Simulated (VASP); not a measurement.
# Be3Pt (Pm-3n) in VASP: single point with r2SCAN

Aim: the single point of Be3Pt with r2SCAN.

Everything below comes from runs of VASP 6.6.1. Logs are shortened: lines on timing, memory, paths and dates and some standing lists are left out, and cuts for length are marked.

## 1. The cell of the first run

It takes space group Pm-3n (No. 223, cubic). The conventional cell has a = 4.287 Å, b = 4.287 Å, c = 4.287 Å, α = 90.00°, β = 90.00°, γ = 90.00°. Be (site symmetry -4m2) has 10 Be at 2.14 to 2.63 Å and 4 Pt at 2.40 Å within 2.8 Å. Within 3.2 Å of Pt (site symmetry m-3) lie 12 Be at 2.40 Å.

## 2. Single point, r2SCAN

File POSCAR:

```
Be3Pt
1.0
    4.2874280000      0.0000000000      0.0000000000
    0.0000000000      4.2874280000      0.0000000000
    0.0000000000      0.0000000000      4.2874280000
Be Pt
6 2
Direct
    0.2500000000      0.0000000000      0.5000000000
    0.5000000000      0.7500000000      0.0000000000
    0.7500000000      0.0000000000      0.5000000000
    0.5000000000      0.2500000000      0.0000000000
    0.0000000000      0.5000000000      0.7500000000
    0.0000000000      0.5000000000      0.2500000000
    0.0000000000      0.0000000000      0.0000000000
    0.5000000000      0.5000000000      0.5000000000
```

File INCAR.step1:

```
SYSTEM = Be3Pt
ALGO = Normal ; EDIFF = 1E-5
ENCUT = 660 ; GGA = PE
GGA_COMPAT = .False. ; ISMEAR = -1
LASPH = .True. ; LCHARG = .False.
LREAL = .False. ; LWAVE = .True.
NBANDS = 26 ; NELM = 120
PREC = Accurate ; SIGMA = 0.0128
```

File INCAR.step2:

```
SYSTEM = Be3Pt
ALGO = Normal ; EDIFF = 1E-6
ENCUT = 660 ; GGA_COMPAT = .False.
ISIF = 2 ; ISMEAR = -1
ISTART = 1 ; LASPH = .True.
LCHARG = .False. ; LMIXTAU = .True.
LREAL = .False. ; LWAVE = .False.
METAGGA = R2SCAN ; NBANDS = 26
NELM = 120 ; PREC = Accurate
SIGMA = 0.0128
```

File KPOINTS:

```
k-points
0
Gamma
  8 8 8
  0 0 0
```

Potentials or basis: VASP PAW PBE potentials, release 64 (Be, Pt).

Started as:

```console
$ cat potpaw_PBE.64/Be/POTCAR potpaw_PBE.64/Pt/POTCAR > POTCAR
$ cp INCAR.step1 INCAR
$ mpirun -np 1 vasp_std > vasp.out
$ cp INCAR.step2 INCAR
$ mpirun -np 1 vasp_std > vasp.out
```

OUTCAR:

```text
SYSTEM = Be3Pt
   EDIFF = 1E-6
   ENCUT = 660
   ISIF = 2
   ISMEAR = -1
   ISTART = 1
   LASPH = .True.
   LREAL = .False.
   METAGGA = R2SCAN
   NELM = 120
   PREC = Accurate

 ion  position               nearest neighbor table
   1  0.250  0.000  0.500-   3 2.14   3 2.14   8 2.40   7 2.40   8 2.40   7 2.40
   2  0.500  0.750  0.000-   4 2.14   4 2.14   8 2.40   8 2.40   7 2.40   7 2.40
   3  0.750  0.000  0.500-   1 2.14   1 2.14   8 2.40   7 2.40   8 2.40   7 2.40
   4  0.500  0.250  0.000-   2 2.14   2 2.14   8 2.40   8 2.40   7 2.40   7 2.40
   5  0.000  0.500  0.750-   6 2.14   6 2.14   8 2.40   7 2.40   7 2.40   8 2.40
   6  0.000  0.500  0.250-   5 2.14   5 2.14   8 2.40   7 2.40   7 2.40   8 2.40
   7  0.000  0.000  0.000-   1 2.40   2 2.40   3 2.40   4 2.40   5 2.40   6 2.40   1 2.40   3 2.40
                             5 2.40   6 2.40   2 2.40   4 2.40
   8  0.500  0.500  0.500-   1 2.40   2 2.40   3 2.40   4 2.40   5 2.40   6 2.40   2 2.40   4 2.40
                             1 2.40   3 2.40   5 2.40   6 2.40

  LATTYP: Found a simple cubic cell.
 ALAT       =     4.2874280000

  Lattice vectors:

 A1 = (   4.2874280000,   0.0000000000,   0.0000000000)
 A2 = (   0.0000000000,   4.2874280000,   0.0000000000)
 A3 = (   0.0000000000,   0.0000000000,   4.2874280000)

Analysis of symmetry for initial positions (statically):
=====================================================================
 Subroutine PRICEL returns:
 Original cell was already a primitive cell.

 Routine SETGRP: Setting up the symmetry group for a
 simple cubic supercell.

 Subroutine GETGRP returns: Found 48 space group operations
 (whereof 24 operations were pure point group operations)
 out of a pool of 48 trial point group operations.

The static configuration has the point symmetry T_h .
 The point group associated with its full space group is O_h .

Analysis of symmetry for dynamics (positions and initial velocities):
=====================================================================
 Subroutine PRICEL returns:
 Original cell was already a primitive cell.

 Routine SETGRP: Setting up the symmetry group for a
 simple cubic supercell.

 Subroutine GETGRP returns: Found 48 space group operations
 (whereof 24 operations were pure point group operations)
 out of a pool of 48 trial point group operations.

The dynamic configuration has the point symmetry T_h .
 The point group associated with its full space group is O_h .

 Subroutine INISYM returns: Found 48 space group operations
 (whereof 24 operations are pure point group operations),
 and found     1 'primitive' translations

----------------------------------------------------------------------------------------

                                     Primitive cell

  volume of cell :      78.8117

  direct lattice vectors                    reciprocal lattice vectors
     4.287428000  0.000000000  0.000000000     0.233240068  0.000000000  0.000000000
     0.000000000  4.287428000  0.000000000     0.000000000  0.233240068  0.000000000
     0.000000000  0.000000000  4.287428000     0.000000000  0.000000000  0.233240068

  length of vectors
     4.287428000  4.287428000  4.287428000     0.233240068  0.233240068  0.233240068

  position of ions in fractional coordinates (direct lattice)
     0.250000000  0.000000000  0.500000000
     0.500000000  0.750000000  0.000000000
     0.750000000  0.000000000  0.500000000
     0.500000000  0.250000000  0.000000000
     0.000000000  0.500000000  0.750000000
     0.000000000  0.500000000  0.250000000
     0.000000000  0.000000000  0.000000000
     0.500000000  0.500000000  0.500000000

  ion indices of the primitive-cell ions
   primitive index   ion index
                 1           1
                 2           2
                 3           3
                 4           4
                 5           5
                 6           6
                 7           7
                 8           8

----------------------------------------------------------------------------------------

 KPOINTS: k-points

Automatic generation of k-mesh.
 Grid dimensions read from file:
 generate k-points for:    8    8    8

 Generating k-lattice:

  Cartesian coordinates                     Fractional coordinates (reciprocal lattice)
     0.029155009  0.000000000  0.000000000     0.125000000  0.000000000  0.000000000
     0.000000000  0.029155009  0.000000000     0.000000000  0.125000000  0.000000000
     0.000000000  0.000000000  0.029155009     0.000000000  0.000000000  0.125000000

  Length of vectors
     0.029155009  0.029155009  0.029155009

  Shift w.r.t. Gamma in fractional coordinates (k-lattice)
     0.000000000  0.000000000  0.000000000

 Subroutine IBZKPT returns following result:
 ===========================================

 Found     35 irreducible k-points:

 Following reciprocal coordinates:
            Coordinates               Weight
  0.000000  0.000000  0.000000      1.000000
  0.125000  0.000000  0.000000      6.000000
  0.250000  0.000000  0.000000      6.000000
  0.375000  0.000000  0.000000      6.000000
  0.500000  0.000000  0.000000      3.000000
  0.125000  0.125000  0.000000     12.000000
[... 16 lines left out ...]
  0.375000  0.375000  0.125000     24.000000
  0.500000  0.375000  0.125000     24.000000
 [... further k-points ...]
   k-points           NKPTS =     35   k-points in BZ     NKDIM =     35   number of bands    NBANDS=     26
   number of dos      NEDOS =    301   number of ions     NIONS =      8
   total plane-waves  NPLWV =  46656
   dimension x,y,z NGX =    36 NGY =   36 NGZ =   36
   dimension x,y,z NGXF=    72 NGYF=   72 NGZF=   72
   ions per type =               6   2
   NGX,Y,Z   is equivalent  to a cutoff of  13.96, 13.96, 13.96 a.u.
   NGXF,Y,Z  is equivalent  to a cutoff of  27.92, 27.92, 27.92 a.u.
 SYSTEM =  Be3Pt
   PREC   = accura    normal or accurate (medium, high low for compatibility)
   ISTART =      1    job   : 0-new  1-cont  2-samecut
   ICHARG =      0    charge: 1-file 2-atom 10-const
   ISPIN  =      1    spin polarized calculation?
   LNONCOLLINEAR =      F non collinear calculations
   LSORBIT =      F    spin-orbit coupling
   LASPH  =      T    aspherical Exc in radial PAW
   ENCUT  =  660.0 eV  48.51 Ry    6.96 a.u.   8.98  8.98  8.98*2*pi/ulx,y,z
   NELM   =    120;   NELMIN=  2; NELMDL=  0     # of ELM steps
   EDIFF  = 0.1E-05   stopping-criterion for ELM
   LREAL  =      F    real-space projection
   EDIFFG = 0.1E-04   stopping-criterion for IOM
   NSW    =      0    number of steps for IOM
   IBRION =     -1    ionic relax: 0-MD 1-quasi-New 2-CG
   NFREE  =      0    steps in history (QN), initial steepest desc. (CG)
   ISIF   =      2    stress and relaxation
   ISYM   =      2    0-nonsym 1-usesym 2-fastsym
   POTIM  = 0.5000    time-step for ionic-motion
   TEBEG  =    0.0;   TEEND  =   0.0 temperature during run
   PSTRESS=    0.0 pullay stress
   NELECT =      32.0000    total number of electrons
   NUPDOWN=      -1.0000    fix difference up-down
   EMIN   =  10.00;   EMAX   =-10.00  energy-range for DOS
   EFERMI =   0.00;   METHOD = LEGACY
   ISMEAR =    -1;   SIGMA  =   0.01  broadening in eV -4-tet -1-fermi 0-gaus
   EFERMI_NEDOS =   21; number of points for ismear=-14 and -15
   IALGO  =     38    algorithm
   IMIX   =      4    mixing-type and parameters
     AMIX     =   0.40;   BMIX     =  1.00
     AMIX_MAG =   1.60;   BMIX_MAG =  1.00
  volume/ion in A,a.u.               =       9.85        66.48
  Fermi-wavevector in a.u.,A,eV,Ry     =   1.212257  2.290833 19.994669  1.469567
  Thomas-Fermi vector in A             =   2.347747
   LORBIT       =      0    0 simple, 1 ext, 2 COOP (PROOUT), +10 PAW based schemes
   METAGGA = R2SCAN    functional components
   LHFCALC =     F    Hartree Fock is set to
   AEXX    =    0.0000 exact exchange contribution
   IVDW    =     0    specifies the selected vdW correction
   LEPSILON=     F    determine dielectric tensor
   LRPA    =     F    only Hartree local field effects (RPA)
 non-spin polarized calculation
  energy-cutoff  :      660.00
  volume of cell :       78.81
 maximum number of plane-waves:      3060
 NGX is ok and might be reduce to    36

 number of electron      32.0000003 magnetization

 Free energy of the ion-electron system (eV)
  ---------------------------------------------------
  ext. energy  EPLUGINS =         0.00000000
  ---------------------------------------------------
  free energy    TOTEN  =      -132.24495854 eV

  energy without entropy =     -132.24178355  energy(sigma->0) =     -132.24337105

 E-fermi :   8.4174     XC(G=0): -12.5693

 val. band max:        8.4162172509   @ k =   0.2500   0.1250   0.1250
 cond. band min:       8.4403443273   @ k =   0.3750   0.1250   0.1250
 fundamental gap:      0.0241270764
 Fermi energy:         8.4174295846

 k-point     1 :       0.0000    0.0000    0.0000
  band No.  band energies     occupation
      1      -3.0709      2.00000
      2       1.1179      2.00000
      3       1.1179      2.00000
      4       3.1193      2.00000
      5       3.1193      2.00000
      6       3.1193      2.00000
[... 18 lines left out ...]
     25      15.0661      0.00000
     26      17.2319      0.00000

 k-point     2 :       0.1250    0.0000    0.0000
  band No.  band energies     occupation
      1      -2.9406      2.00000
      2       1.1046      2.00000
      3       1.1937      2.00000
      4       3.0708      2.00000
      5       3.0708      2.00000
      6       3.1792      2.00000
[... 18 lines left out ...]
     25      15.6937      0.00000
[... 608 lines left out ...]
     25      17.2080      0.00000
     26      18.6341      0.00000

 k-point    24 :       0.5000    0.3750    0.1250
  band No.  band energies     occupation
      1      -0.2587      2.00000
      2      -0.2530      2.00000
      3       1.6415      2.00000
      4       1.7136      2.00000
      5       2.0631      2.00000
      6       2.7712      2.00000
[... 18 lines left out ...]
     25      17.1754      0.00000
     26      18.4985      0.00000

 [... further k-points ...]

------------------------ aborting loop because EDIFF is reached ----------------------------------------

  FORCE on cell =-STRESS in cart. coord.  units (eV):
  Direction    XX          YY          ZZ          XY          YZ          ZX
  --------------------------------------------------------------------------------------
  -------------------------------------------------------------------------------------
  Total        2.3123322      2.3123322      2.3123322     -0.0000000     -0.0000000      0.0000000
  in kB       47.0078398     47.0078398     47.0078398     -0.0000000     -0.0000000      0.0000000
  external PRESSURE =      47.0078398 kB  Pullay stress =       0.0000000 kB

 VOLUME and BASIS-vectors are now :
 -----------------------------------------------------------------------------
  energy-cutoff  :      660.00
  volume of cell :       78.81
      direct lattice vectors                 reciprocal lattice vectors
     4.287428000  0.000000000  0.000000000     0.233240068  0.000000000  0.000000000
     0.000000000  4.287428000  0.000000000     0.000000000  0.233240068  0.000000000
     0.000000000  0.000000000  4.287428000     0.000000000  0.000000000  0.233240068

 POSITION                                       TOTAL-FORCE (eV/Angst)
 -----------------------------------------------------------------------------------
      1.07186      0.00000      2.14371        -0.000000      0.000000      0.000000
      2.14371      3.21557      0.00000         0.000000      0.000000      0.000000
      3.21557      0.00000      2.14371         0.000000     -0.000000     -0.000000
      2.14371      1.07186      0.00000        -0.000000     -0.000000     -0.000000
      0.00000      2.14371      3.21557         0.000000      0.000000     -0.000000
      0.00000      2.14371      1.07186        -0.000000     -0.000000      0.000000
      0.00000      0.00000      0.00000        -0.000000     -0.000000      0.000000
      2.14371      2.14371      2.14371        -0.000000     -0.000000      0.000000
 -----------------------------------------------------------------------------------
    total drift:                                0.000000      0.000000      0.000000

  FREE ENERGIE OF THE ION-ELECTRON SYSTEM (eV)
  ---------------------------------------------------
  free  energy   TOTEN  =      -132.2449585406 eV

  energy  without entropy=     -132.2417835539  energy(sigma->0) =     -132.24337105
```

Run time: 3.7 min. Hardware: 1 thread of Intel Xeon (Emerald Rapids), shared host; peak memory 0.27 GiB.

What came out:

| Property | Result |
| --- | --- |
| Free energy | -132.2450 eV |
| Pressure | 4.7 GPa |
| Band gap on the k mesh | zero (bands 16 and 17 overlap by 4.19 eV) |

Levels at points of the mesh, in eV from the Fermi level:
```
           k point  band 13  band 14  band 15  band 16  band 17  band 18  band 19  band 20
(0.00, 0.00, 0.00)    -3.56    -3.56    -3.46     2.29     2.29     4.90     4.90     4.90
(0.50, 0.00, 0.00)    -1.19    -1.19     0.15     0.15     1.03     1.03     3.32     3.32
(0.50, 0.50, 0.00)    -3.04    -3.04    -2.14    -0.06    -0.06     1.26     4.60     4.96
(0.50, 0.50, 0.50)    -1.89    -1.89    -1.89    -1.89    -1.89    -1.89     8.39     8.39
```

Caveat: the cell stands under pressure; the PAW data sets were made with another functional, which shifts forces and pressure a little; spin-orbit coupling is left out, which moves the levels of the heavy elements.

The gap in the log of VASP goes by the Fermi energy; the results here count the filled bands.